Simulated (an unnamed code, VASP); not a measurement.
MoSe: VASP beside the unnamed code

```
Mo Se
1.0
     0.00000    2.89956    2.89956
     2.89956    0.00000    2.89956
     2.89956    2.89956    0.00000
Mo Se
1 1
Direct
  0.00000 0.00000 0.00000
  0.25000 0.25000 0.25000
```

Alike in both runs: task single point; functional PBE; k mesh 12 × 12 × 12; occupations gaussian, width 0.1 eV; no spin polarisation; Hubbard terms Mo d U = 4.38 eV.

```csv
,VASP,unnamed code
version,VASP 6.6.1,unnamed code
potentials or method,"VASP PAW PBE potentials, release 64 (Mo_sv, Se)","scalar-relativistic, plane waves, PAW"
plane-wave cutoff (eV),520,420
valence electrons in the cell,20,30
```

VASP gave:

```
pressure (GPa) : 1.3
```

Q: What did the unnamed code give for the same quantities?

A: Pressure (GPa): 6.7.

The programs project onto different local orbitals, so the same U acts differently, and such runs can settle in different states. VASP's potentials hold 20 valence electrons a cell and the unnamed code's 30, so a difference there can come from the potentials and not from the codes.

Time and hardware:

|  | VASP | unnamed code |
| --- | --- | --- |
| wall time | not given | 7.7 s |
| run on | 1 core | 1 thread |
| processor | Intel Xeon 6975P-C (Granite Rapids) | Intel Xeon Platinum 8375C (Ice Lake) |
| launch command | `mpirun -np 1 vasp_std > vasp.out` | `dft run input.yaml --threads 1 --pin off --max-ram 2560MiB --backend cpu --events-out ev --progress --plain --runs-dir out` |

Each run was timed once on a host shared with other jobs, which can slow it. A run may also have computed things that aren't shown. The unnamed code was a development build.
